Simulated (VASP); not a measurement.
# ZnS (I-4m2) in VASP: further runs, part 2 of 3

VASP 6.6.1.

## (3) Electric field gradients, PBEsol (equal xx and yy strain of -1 %)

Contents of INCAR:

```
SYSTEM = ZnS
PREC = Accurate
ENCUT = 400
EDIFF = 1E-8
ISMEAR = -1
SIGMA = 0.01
LREAL = .False.
LASPH = .True.
NELM = 120
ALGO = Normal
ISIF = 2
LWAVE = .False.
LCHARG = .False.
GGA = PS
LEFG = .True.
NBANDS = 16
GGA_COMPAT = .False.
```

Contents of KPOINTS:

```
Automatic mesh
0
Gamma
  8 8 8
  0 0 0
```

Contents of POSCAR:

```
ZnS
1.0
    0.0000000000      2.6776035000      2.7046500000
    2.6776035000      0.0000000000      2.7046500000
    2.6776035000      2.6776035000      0.0000000000
Zn S
1 1
Direct
    0.0000000000      0.0000000000      0.0000000000
    0.7500000000      0.7500000000      0.7500000000
```

Potentials or basis: VASP PAW PBE potentials, release 64 (Zn, S).

Started as:

```
$ cat potpaw_PBE.64/Zn/POTCAR potpaw_PBE.64/S/POTCAR > POTCAR
$ mpirun -np 1 vasp_std > vasp.out
```

OUTCAR:

```text
SYSTEM = ZnS
   PREC = Accurate
   ENCUT = 400
   EDIFF = 1E-8
   ISMEAR = -1
   LREAL = .False.
   LASPH = .True.
   NELM = 120
   ISIF = 2
   GGA = PS

 ion  position               nearest neighbor table
   1  0.000  0.000  0.000-   2 2.33   2 2.33   2 2.33   2 2.33
   2  0.750  0.750  0.750-   1 2.33   1 2.33   1 2.33   1 2.33

  LATTYP: Found a body centered tetragonal cell.
 ALAT       =     3.7867031844
 C/A-ratio  =     1.4284985479

  Lattice vectors:

 A1 = (  -2.6776035000,   0.0000000000,   2.7046500000)
 A2 = (   2.6776035000,   0.0000000000,   2.7046500000)
 A3 = (   0.0000000000,   2.6776035000,  -2.7046500000)

Analysis of symmetry for initial positions (statically):
=====================================================================
 Subroutine PRICEL returns:
 Original cell was already a primitive cell.

 Routine SETGRP: Setting up the symmetry group for a
 body centered tetragonal supercell.

 Subroutine GETGRP returns: Found  8 space group operations
 (whereof  8 operations were pure point group operations)
 out of a pool of 16 trial point group operations.

The static configuration has the point symmetry D_2d.

Analysis of symmetry for dynamics (positions and initial velocities):
=====================================================================
 Subroutine PRICEL returns:
 Original cell was already a primitive cell.

 Routine SETGRP: Setting up the symmetry group for a
 body centered tetragonal supercell.

 Subroutine GETGRP returns: Found  8 space group operations
 (whereof  8 operations were pure point group operations)
 out of a pool of 16 trial point group operations.

[... 160 lines left out ...]
      4      -4.2620      2.00000
      5      -3.7457      2.00000
      6      -3.7423      2.00000
[... 433 lines left out ...]
      3      -4.1300      2.00000
      4      -4.0821      2.00000
      5      -3.7428      2.00000
      6      -3.7086      2.00000
[... 8 lines left out ...]
     15      14.8697      0.00000
     16      15.1420      0.00000

 [... further k-points ...]

------------------------ aborting loop because EDIFF is reached ----------------------------------------

  FORCE on cell =-STRESS in cart. coord.  units (eV):
  Direction    XX          YY          ZZ          XY          YZ          ZX
  --------------------------------------------------------------------------------------
  -------------------------------------------------------------------------------------
  Total       -0.1549688     -0.1549688     -0.2593998      0.0000000     -0.0000000      0.0000000
  in kB       -6.4020840     -6.4020840    -10.7163441      0.0000000     -0.0000000      0.0000000
  external PRESSURE =      -7.8401707 kB  Pullay stress =       0.0000000 kB

 VOLUME and BASIS-vectors are now :
 -----------------------------------------------------------------------------
  energy-cutoff  :      400.00
  volume of cell :       38.78
      direct lattice vectors                 reciprocal lattice vectors
     0.000000000  2.677603500  2.704650000    -0.186734145  0.186734145  0.184866803
     2.677603500  0.000000000  2.704650000     0.186734145 -0.186734145  0.184866803
     2.677603500  2.677603500  0.000000000     0.186734145  0.186734145 -0.184866803

 POSITION                                       TOTAL-FORCE (eV/Angst)
 -----------------------------------------------------------------------------------
      0.00000      0.00000      0.00000         0.000000     -0.000000     -0.000000
      4.01641      4.01641      4.05697        -0.000000      0.000000      0.000000
 -----------------------------------------------------------------------------------
    total drift:                               -0.000001     -0.000001     -0.000001

  FREE ENERGIE OF THE ION-ELECTRON SYSTEM (eV)
  ---------------------------------------------------
  free  energy   TOTEN  =        -7.5861922118 eV

  energy  without entropy=       -7.5861922118  energy(sigma->0) =       -7.58619221

 Electric field gradients (V/A^2)
---------------------------------------------------------------------
 ion       V_xx      V_yy      V_zz      V_xy      V_xz      V_yz
---------------------------------------------------------------------
   1       0.900     0.900    -1.801    -0.002    -0.002    -0.002
   2      -1.030    -1.030     2.061    -0.000    -0.000    -0.000
---------------------------------------------------------------------

 Electric field gradients after diagonalization (V/A^2)
 (convention: |V_zz| > |V_xx| > |V_yy|)
----------------------------------------------------------------------
 ion       V_xx      V_yy      V_zz     asymmetry (V_yy - V_xx)/ V_zz
----------------------------------------------------------------------
   1       0.902     0.898    -1.801       0.002
   2      -1.031    -1.030     2.061       0.000
----------------------------------------------------------------------

           NMR quadrupolar parameters

 Cq : quadrupolar parameter    Cq=e*Q*V_zz/h
 eta: asymmetry parameters     (V_yy - V_xx)/ V_zz
 Q  : nuclear electric quadrupole moment in mb (millibarn)
----------------------------------------------------------------------
 ion       Cq(MHz)       eta       Q (mb)
----------------------------------------------------------------------
   1      -0.004       0.002       1.000
   2       0.005       0.000       1.000
----------------------------------------------------------------------
```

OSZICAR:

```text
N       E                     dE             d eps       ncg     rms          rms(c)
DAV:   1     0.789164860615E+02    0.78916E+02   -0.77798E+03  1912   0.114E+03
DAV:   2    -0.315395728176E+01   -0.82070E+02   -0.76188E+02  2224   0.230E+02
DAV:   3    -0.794653118658E+01   -0.47926E+01   -0.47750E+01  2400   0.576E+01
DAV:   4    -0.799231604672E+01   -0.45785E-01   -0.45779E-01  2352   0.582E+00
DAV:   5    -0.799282927691E+01   -0.51323E-03   -0.51322E-03  2408   0.596E-01    0.688E+00
DAV:   6    -0.760981190004E+01    0.38302E+00   -0.78400E-01  2704   0.325E+01    0.540E+00
DAV:   7    -0.758966666451E+01    0.20145E-01   -0.23853E-01  2360   0.483E+00    0.260E+00
DAV:   8    -0.758630693743E+01    0.33597E-02   -0.51889E-03  2728   0.942E-01    0.611E-01
DAV:   9    -0.758611595864E+01    0.19098E-03   -0.95581E-04  2408   0.264E-01    0.925E-02
DAV:  10    -0.758620104592E+01   -0.85087E-04   -0.15805E-04  2296   0.902E-02    0.231E-02
DAV:  11    -0.758619193208E+01    0.91138E-05   -0.26680E-05  2352   0.406E-02    0.544E-03
DAV:  12    -0.758619223671E+01   -0.30462E-06   -0.30508E-06  2424   0.148E-02    0.390E-03
DAV:  13    -0.758619221629E+01    0.20419E-07   -0.17124E-07  2352   0.312E-03    0.940E-04
DAV:  14    -0.758619221182E+01    0.44683E-08   -0.13131E-08  2072   0.308E-03
   1 F= -.75861922E+01 E0= -.75861922E+01  d E =-.443525E-13
```

stdout:

```text
POSCAR found type information on POSCAR ZnS
 POSCAR found :  2 types and       2 ions
 scaLAPACK will be used
 -----------------------------------------------------------------------------
|                                                                             |
|                                                                             |
|     You enforced a specific xc type in the INCAR file but a different       |
|     I HOPE YOU KNOW WHAT YOU ARE DOING!                                     |
|                                                                             |
 -----------------------------------------------------------------------------

 LDA part: xc-table for (Slater+PW92), standard interpolation
 POSCAR, INCAR and KPOINTS ok, starting setup
 FFT: planning ... GRIDC
 FFT: planning ... GRID_SOFT
 FFT: planning ... GRID
 WAVECAR not read
 entering main loop
ion   1

ion   2
```

Run time: 61 s. Hardware: 1 thread of Intel Xeon 8259CL, shared host; peak memory 0.14 GiB.

What came out:

- Free energy: -7.5862 eV
- Pressure: -0.8 GPa
- Band gap on the k mesh: 2.04 eV
- Largest electric field gradient by atom: Zn -1.8; S +2.1 V/Å²

Stress tensor (GPa, compression positive):
```
-0.64  0.00  0.00
 0.00 -0.64  0.00
 0.00  0.00 -1.07
```

Electric field gradients, principal values (V/Å²):
```csv
atom,least,middle,greatest (by size)
1 Zn,0.898,0.902,-1.801
2 S,-1.030,-1.031,2.061
```

Caveat: the cell differs from its parent crystal (equal xx and yy strain of -1 %); without QUAD_EFG the Cq values of the log hold for a quadrupole moment of 1 mb, not for the nuclei; the PAW data sets were made with another functional, which shifts forces and pressure a little.

## (4) Electric field gradients, PBEsol (equal xx and yy strain of -1 %)

Contents of INCAR:

```
ALGO = Normal ; EDIFF = 1E-8
ENCUT = 400 ; GGA = PS
GGA_COMPAT = F ; ISIF = 2
ISMEAR = -1 ; LASPH = T
LCHARG = F ; LEFG = T
LREAL = F ; LWAVE = F
NBANDS = 16 ; NELM = 120
PREC = Accurate ; SIGMA = 0.01
```

Contents of KPOINTS:

```
k-points
0
Gamma
  8 8 8
```

POSCAR is that of step 3.

Potentials or basis: VASP PAW PBE potentials, release 64 (Zn, S).

Started as:

```
$ cat potpaw_PBE.64/Zn/POTCAR potpaw_PBE.64/S/POTCAR > POTCAR
$ mpirun -np 1 vasp_std > vasp.out
```

OUTCAR:

```text
EDIFF = 1E-8
   ENCUT = 400
   GGA = PS
   ISIF = 2
   ISMEAR = -1
   LASPH = T
   LREAL = F
   NELM = 120
   PREC = Accurate

 ion  position               nearest neighbor table
   1  0.000  0.000  0.000-   2 2.33   2 2.33   2 2.33   2 2.33
   2  0.750  0.750  0.750-   1 2.33   1 2.33   1 2.33   1 2.33

  LATTYP: Found a body centered tetragonal cell.
 ALAT       =     3.7867031844
 C/A-ratio  =     1.4284985479

  Lattice vectors:

 A1 = (  -2.6776035000,   0.0000000000,   2.7046500000)
[... 669 lines left out ...]
  ---------------------------------------------------
  free  energy   TOTEN  =        -7.5861922118 eV

  energy  without entropy=       -7.5861922118  energy(sigma->0) =       -7.58619221

 Electric field gradients (V/A^2)
---------------------------------------------------------------------
 ion       V_xx      V_yy      V_zz      V_xy      V_xz      V_yz
---------------------------------------------------------------------
   1       0.900     0.900    -1.801    -0.002    -0.002    -0.002
   2      -1.030    -1.030     2.061    -0.000    -0.000    -0.000
---------------------------------------------------------------------

 Electric field gradients after diagonalization (V/A^2)
 (convention: |V_zz| > |V_xx| > |V_yy|)
----------------------------------------------------------------------
 ion       V_xx      V_yy      V_zz     asymmetry (V_yy - V_xx)/ V_zz
----------------------------------------------------------------------
   1       0.902     0.898    -1.801       0.002
   2      -1.031    -1.030     2.061       0.000
----------------------------------------------------------------------

           NMR quadrupolar parameters

 Cq : quadrupolar parameter    Cq=e*Q*V_zz/h
 eta: asymmetry parameters     (V_yy - V_xx)/ V_zz
 Q  : nuclear electric quadrupole moment in mb (millibarn)
----------------------------------------------------------------------
 ion       Cq(MHz)       eta       Q (mb)
----------------------------------------------------------------------
   1      -0.004       0.002       1.000
   2       0.005       0.000       1.000
----------------------------------------------------------------------
```

stdout:

```text
POSCAR found type information on POSCAR ZnS
 POSCAR found :  2 types and       2 ions
 scaLAPACK will be used
 -----------------------------------------------------------------------------
|                                                                             |
|                                                                             |
|     You enforced a specific xc type in the INCAR file but a different       |
|     I HOPE YOU KNOW WHAT YOU ARE DOING!                                     |
|                                                                             |
 -----------------------------------------------------------------------------

 LDA part: xc-table for (Slater+PW92), standard interpolation
 POSCAR, INCAR and KPOINTS ok, starting setup
 FFT: planning ... GRIDC
 FFT: planning ... GRID_SOFT
 FFT: planning ... GRID
 WAVECAR not read
 entering main loop
ion   1

ion   2
```

Run time: 64 s. Hardware: 1 thread of Intel Xeon 8259CL, shared host; peak memory 0.14 GiB.

What came out:

| Quantity | Value |
| --- | --- |
| Free energy | -7.5862 eV |
| Pressure | -0.8 GPa |
| Band gap on the k mesh | 2.04 eV |
| Largest electric field gradient by atom | Zn -1.8; S +2.1 V/Å² |

Stress tensor (GPa, compression positive):
```
-0.64  0.00  0.00
 0.00 -0.64  0.00
 0.00  0.00 -1.07
```

Levels at points of the mesh, in eV from the valence-band top:
```
           k point  band 6  band 7  band 8  band 9  band 10  band 11  band 12  band 13
(0.00, 0.00, 0.00)   -5.93   -0.04    0.00    0.00     2.04     6.28     6.28     6.28
(0.50, 0.00, 0.00)   -5.73   -5.49   -0.94   -0.89     3.21     6.77     6.86     8.75
(0.50, 0.50, 0.00)   -5.72   -4.73   -2.29   -2.29     3.22     4.02    10.86    12.00
(0.50, 0.00, 0.50)   -5.70   -4.67   -2.35   -2.33     3.17     3.92    10.98    11.93
```

Electric field gradients, principal values (V/Å²):
```
atom   least  middle  greatest (by size)
1 Zn   0.898   0.902              -1.801
 2 S  -1.030  -1.031               2.061
```

Caveat: the cell differs from its parent crystal (equal xx and yy strain of -1 %); without QUAD_EFG the Cq values of the log hold for a quadrupole moment of 1 mb, not for the nuclei; the PAW data sets were made with another functional, which shifts forces and pressure a little.

(Part 2 of 3 ends here.)
